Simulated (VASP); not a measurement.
# Si2SnGe (P-4m2) in VASP: a series of runs

Runs on Si2SnGe. Level: PBEsol. Tasks: single point.

Everything below comes from runs of VASP 6.6.1. Logs are shortened: lines on timing, memory, paths and dates and some standing lists are left out, and cuts for length are marked.

## (1) The cell of the first run

It takes space group P-4m2 (No. 115, tetragonal). The conventional cell has a = 4.078 Å, b = 4.078 Å, c = 5.781 Å, α = 90.00°, β = 90.00°, γ = 90.00°. Si (site symmetry 2mm) has 2 Ge at 2.44 Å and 2 Sn at 2.56 Å within 3.2 Å. Sn (site symmetry -4m2) has 4 Si at 2.56 Å within 3.4 Å. Within 3.2 Å of Ge (site symmetry -4m2) lie 4 Si at 2.44 Å.

## (2) Single point, PBEsol

INCAR

```
PREC = Accurate
ENCUT = 500
EDIFF = 1E-6
ISMEAR = 0
SIGMA = 0.1
LREAL = F
LASPH = T
NELM = 120
ALGO = Normal
ISIF = 2
LWAVE = F
LCHARG = T
GGA = PS
LELF = T
LVHAR = T
NBANDS = 26
GGA_COMPAT = F
```

KPOINTS

```
regular mesh
0
Gamma
  6 6 4
```

POSCAR

```
Si2SnGe
1.0
    4.0780535090      0.0000000000      0.0000000000
    0.0000000000      4.0780535090      0.0000000000
    0.0000000000      0.0000000000      5.7809184986
Si Sn Ge
2 1 1
Direct
    0.5000000000      0.0000000000      0.7686880893
    0.0000000000      0.5000000000      0.2313119107
    0.0000000000      0.0000000000      0.5000000000
    0.5000000000      0.5000000000      0.0000000000
```

Potentials or basis: VASP PAW PBE potentials, release 64 (Si, Sn_d, Ge_d).

Run with:

```console
cat potpaw_PBE.64/Si/POTCAR potpaw_PBE.64/Sn_d/POTCAR potpaw_PBE.64/Ge_d/POTCAR > POTCAR
mpirun -np 1 vasp_std > vasp.out
```

OUTCAR:

```text
PREC = Accurate
   ENCUT = 500
   EDIFF = 1E-6
   ISMEAR = 0
   LREAL = F
   LASPH = T
   NELM = 120
   ISIF = 2
   GGA = PS

 ion  position               nearest neighbor table
   1  0.500  0.000  0.769-   4 2.44   4 2.44   3 2.56   3 2.56
   2  0.000  0.500  0.231-   4 2.44   4 2.44   3 2.56   3 2.56
   3  0.000  0.000  0.500-   1 2.56   2 2.56   2 2.56   1 2.56
   4  0.500  0.500  0.000-   1 2.44   2 2.44   1 2.44   2 2.44

  LATTYP: Found a simple tetragonal cell.
 ALAT       =     4.0780535090
 C/A-ratio  =     1.4175680839

  Lattice vectors:

 A1 = (   4.0780535090,   0.0000000000,   0.0000000000)
 A2 = (   0.0000000000,   4.0780535090,   0.0000000000)
 A3 = (   0.0000000000,   0.0000000000,   5.7809184986)

Analysis of symmetry for initial positions (statically):
=====================================================================
 Subroutine PRICEL returns:
 Original cell was already a primitive cell.

 Routine SETGRP: Setting up the symmetry group for a
 simple tetragonal supercell.

 Subroutine GETGRP returns: Found  8 space group operations
 (whereof  8 operations were pure point group operations)
 out of a pool of 16 trial point group operations.

The static configuration has the point symmetry D_2d.

Analysis of symmetry for dynamics (positions and initial velocities):
=====================================================================
 Subroutine PRICEL returns:
 Original cell was already a primitive cell.

 Routine SETGRP: Setting up the symmetry group for a
 simple tetragonal supercell.

 Subroutine GETGRP returns: Found  8 space group operations
 (whereof  8 operations were pure point group operations)
 out of a pool of 16 trial point group operations.

The dynamic configuration has the point symmetry D_2d.

 Subroutine INISYM returns: Found  8 space group operations
 (whereof  8 operations are pure point group operations),
 and found     1 'primitive' translations

----------------------------------------------------------------------------------------

                                     Primitive cell

  volume of cell :      96.1397

  direct lattice vectors                    reciprocal lattice vectors
     4.078053509  0.000000000  0.000000000     0.245215027  0.000000000  0.000000000
[... 88 lines left out ...]
   ENCUT  =  500.0 eV  36.75 Ry    6.06 a.u.   7.44  7.44 10.54*2*pi/ulx,y,z
   NELM   =    120;   NELMIN=  2; NELMDL= -5     # of ELM steps
   EDIFF  = 0.1E-05   stopping-criterion for ELM
   LREAL  =      F    real-space projection
   EDIFFG = 0.1E-04   stopping-criterion for IOM
   NSW    =      0    number of steps for IOM
   IBRION =     -1    ionic relax: 0-MD 1-quasi-New 2-CG
   NFREE  =      0    steps in history (QN), initial steepest desc. (CG)
   ISIF   =      2    stress and relaxation
   ISYM   =      2    0-nonsym 1-usesym 2-fastsym
   POTIM  = 0.5000    time-step for ionic-motion
   TEBEG  =    0.0;   TEEND  =   0.0 temperature during run
   PSTRESS=    0.0 pullay stress
   NELECT =      36.0000    total number of electrons
   NUPDOWN=      -1.0000    fix difference up-down
   EMIN   =  10.00;   EMAX   =-10.00  energy-range for DOS
   EFERMI =   0.00;   METHOD = LEGACY
   ISMEAR =     0;   SIGMA  =   0.10  broadening in eV -4-tet -1-fermi 0-gaus
   EFERMI_NEDOS =   21; number of points for ismear=-14 and -15
   IALGO  =     38    algorithm
   IMIX   =      4    mixing-type and parameters
     AMIX     =   0.40;   BMIX     =  1.00
     AMIX_MAG =   1.60;   BMIX_MAG =  1.00
  volume/ion in A,a.u.               =      24.03       162.20
  Fermi-wavevector in a.u.,A,eV,Ry     =   1.179980  2.229840 18.944121  1.392354
  Thomas-Fermi vector in A             =   2.316281
   LORBIT       =      0    0 simple, 1 ext, 2 COOP (PROOUT), +10 PAW based schemes
   GGA     = PS    functional components
   LHFCALC =     F    Hartree Fock is set to
   AEXX    =    0.0000 exact exchange contribution
   IVDW    =     0    specifies the selected vdW correction
   LEPSILON=     F    determine dielectric tensor
   LRPA    =     F    only Hartree local field effects (RPA)
 non-spin polarized calculation
 Gauss-broadening in eV      SIGMA  =   0.10
  energy-cutoff  :      500.00
  volume of cell :       96.14
 maximum number of plane-waves:      2486
 NGX is ok and might be reduce to    30
   NGX = 15   NGY = 15   NGZ = 21

 number of electron      35.9999991 magnetization

 Free energy of the ion-electron system (eV)
  ---------------------------------------------------
  ext. energy  EPLUGINS =         0.00000000
  ---------------------------------------------------
  free energy    TOTEN  =       -20.19547980 eV

  energy without entropy =      -20.19424126  energy(sigma->0) =      -20.19486053

 E-fermi :   5.7248     XC(G=0):  -9.5858

 val. band max:        5.6658435885   @ k =   0.0000   0.0000   0.0000
 cond. band min:       5.7899302329   @ k =   0.5000   0.0000   0.5000
 fundamental gap:      0.1240866444
 Fermi energy:         5.7248138651

 k-point     1 :       0.0000    0.0000    0.0000
  band No.  band energies     occupation
      1     -18.9282      2.00000
      2     -18.9260      2.00000
      3     -18.9260      2.00000
      4     -18.9117      2.00000
      5     -18.8971      2.00000
      6     -15.6107      2.00000
[... 685 lines left out ...]
     25      12.0666      0.00000
     26      12.4294      0.00000

 [... further k-points ...]

------------------------ aborting loop because EDIFF is reached ----------------------------------------

  FORCE on cell =-STRESS in cart. coord.  units (eV):
  Direction    XX          YY          ZZ          XY          YZ          ZX
  --------------------------------------------------------------------------------------
  -------------------------------------------------------------------------------------
  Total       -0.0543440     -0.0543440     -0.0901934      0.0000000      0.0000000      0.0000000
  in kB       -0.9056477     -0.9056477     -1.5030812      0.0000000      0.0000000      0.0000000
  external PRESSURE =      -1.1047922 kB  Pullay stress =       0.0000000 kB

 VOLUME and BASIS-vectors are now :
 -----------------------------------------------------------------------------
  energy-cutoff  :      500.00
  volume of cell :       96.14
      direct lattice vectors                 reciprocal lattice vectors
     4.078053509  0.000000000  0.000000000     0.245215027  0.000000000  0.000000000
     0.000000000  4.078053509  0.000000000     0.000000000  0.245215027  0.000000000
     0.000000000  0.000000000  5.780918499     0.000000000  0.000000000  0.172982892

 POSITION                                       TOTAL-FORCE (eV/Angst)
 -----------------------------------------------------------------------------------
      2.03903      0.00000      4.44372         0.000000     -0.000000      0.006755
      0.00000      2.03903      1.33720         0.000000     -0.000000     -0.006755
      0.00000      0.00000      2.89046        -0.000000     -0.000000      0.000000
      2.03903      2.03903      0.00000         0.000000      0.000000      0.000000
 -----------------------------------------------------------------------------------
    total drift:                                0.000000      0.000000     -0.000000

  FREE ENERGIE OF THE ION-ELECTRON SYSTEM (eV)
  ---------------------------------------------------
  free  energy   TOTEN  =       -20.1954797983 eV

  energy  without entropy=      -20.1942412587  energy(sigma->0) =      -20.19486053
```

Wall time 76 s (1 thread of Intel Xeon 8481C, shared host); peak memory 0.23 GiB.

What came out:

| Property | Result |
| --- | --- |
| Free energy | -20.1955 eV |
| Pressure | -0.1 GPa |
| Largest force | 0.007 eV/Å |
| Band gap on the k mesh | 0.12 eV (least direct gap 0.17 eV) |

Forces on the atoms (eV/Å):
```
Si   0.000  0.000  0.007
Si   0.000  0.000 -0.007
Sn   0.000  0.000  0.000
Ge   0.000  0.000  0.000
```

Levels at points of the mesh, in eV from the valence-band top:
```csv
k point,band 16,band 17,band 18,band 19,band 20,band 21
"(0.00, 0.00, 0.00)",-0.11,0.00,0.00,0.17,0.56,1.38
"(0.50, 0.00, 0.00)",-3.63,-1.89,-1.05,1.40,2.46,4.20
"(0.50, 0.50, 0.00)",-2.94,-2.94,-2.75,0.42,0.63,0.63
"(0.00, 0.00, 0.50)",-2.39,-1.55,-1.55,0.72,0.80,2.56
"(0.50, 0.00, 0.50)",-1.37,-1.34,-0.90,0.12,0.89,3.01
"(0.50, 0.50, 0.50)",-3.82,-3.75,-3.71,3.72,4.03,4.03
```

Caveat: semilocal functionals underestimate gaps, and a narrow one can read as zero; the PAW data sets were made with another functional, which shifts forces and pressure a little; spin-orbit coupling is left out, which moves the levels of the heavy elements.

## (3) Single point, PBEsol

INCAR

```
SYSTEM = Si2SnGe
PREC = Accurate ; ENCUT = 500
EDIFF = 1E-6 ; ISMEAR = 0
SIGMA = 0.01 ; LREAL = .False.
LASPH = .True. ; NELM = 120
ALGO = Normal ; ISIF = 2
LWAVE = .False. ; LCHARG = .True.
GGA = PS ; LELF = .True.
LVHAR = .True. ; NBANDS = 26
GGA_COMPAT = .False.
```

KPOINTS

```
Automatic mesh
0
Gamma
  10 10 6
  0 0 0
```

POSCAR

```
Si2SnGe
1.0
    4.0723199360      0.0000000000      0.0000000000
    0.0000000000      4.0723199360      0.0000000000
    0.0000000000      0.0000000000      5.7952106227
Si Sn Ge
2 1 1
Direct
    0.5000000000      0.0000000000      0.7686589914
    0.0000000000      0.5000000000      0.2313410086
    0.0000000000      0.0000000000      0.5000000000
    0.5000000000      0.5000000000      0.0000000000
```

Potentials or basis: VASP PAW PBE potentials, release 64 (Si, Sn_d, Ge_d).

Run with:

```console
cat potpaw_PBE.64/Si/POTCAR potpaw_PBE.64/Sn_d/POTCAR potpaw_PBE.64/Ge_d/POTCAR > POTCAR
mpirun -np 1 vasp_std > vasp.out
```

Wall time 3.5 min (1 thread of Intel Xeon 8481C, shared host); peak memory 0.32 GiB.

Results (log left out):

```
Free energy            : -20.2167 eV
Pressure               : -0.1 GPa
Band gap on the k mesh : 0.12 eV (least direct gap 0.17 eV)
```

Levels at points of the mesh, in eV from the valence-band top:
| k point | band 14 | band 15 | band 16 | band 17 | band 18 | band 19 | band 20 | band 21 | band 22 | band 23 |
| --- | --- | --- | --- | --- | --- | --- | --- | --- | --- | --- |
| (0.00, 0.00, 0.00) | -3.01 | -3.01 | -0.14 | 0.00 | 0.00 | 0.17 | 0.57 | 1.37 | 2.28 | 2.28 |
| (0.50, 0.00, 0.00) | -5.71 | -3.83 | -3.65 | -1.88 | -1.04 | 1.41 | 2.48 | 4.19 | 4.31 | 4.48 |
| (0.50, 0.50, 0.00) | -7.66 | -3.12 | -2.96 | -2.96 | -2.76 | 0.40 | 0.61 | 0.61 | 0.71 | 8.54 |
| (0.00, 0.00, 0.50) | -3.95 | -2.39 | -2.39 | -1.55 | -1.55 | 0.73 | 0.81 | 2.55 | 2.99 | 5.10 |
| (0.50, 0.00, 0.50) | -7.01 | -1.82 | -1.40 | -1.37 | -0.89 | 0.12 | 0.88 | 2.98 | 3.24 | 3.36 |
| (0.50, 0.50, 0.50) | -7.51 | -3.83 | -3.83 | -3.76 | -3.72 | 3.69 | 3.99 | 3.99 | 4.08 | 4.16 |

Caveat: semilocal functionals underestimate gaps, and a narrow one can read as zero; the PAW data sets were made with another functional, which shifts forces and pressure a little; spin-orbit coupling is left out, which moves the levels of the heavy elements. A k mesh can miss the band edges.
